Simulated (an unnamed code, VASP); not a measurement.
## One calculation of Ru, two programs

```
CELL_PARAMETERS angstrom
-1.52660 1.52660 1.52660
1.52660 -1.52660 1.52660
1.52660 1.52660 -1.52660
ATOMIC_POSITIONS crystal
Ru 0.00000 0.00000 0.00000
```

Alike in both runs: functional PBE; k mesh 26 × 26 × 26; occupations gaussian, width 0.1 eV; no spin polarisation.

The unnamed code relaxed the structure, and its values are those at the end. VASP's run is a single point on that final structure, the one shown.

```csv
,VASP,unnamed code
version,VASP 6.6.1,unnamed code
potentials or method,"VASP PAW PBE potentials, release 64 (Ru_pv)","scalar-relativistic, plane waves, PAW"
plane-wave cutoff (eV),520,420
valence electrons in the cell,14,16
```

VASP gave:

* gap on the k mesh at the Fermi level (eV): none
* pressure (GPa): -0.1

Q: Which values does the unnamed code return?

A: gap on the k mesh at the Fermi level (eV): none; pressure (GPa): 0.0.

A gap of «none» marks a metal or a gap that the smearing closes. VASP's potentials hold 14 valence electrons a cell and the unnamed code's 16, so a difference there can come from the potentials and not from the codes.
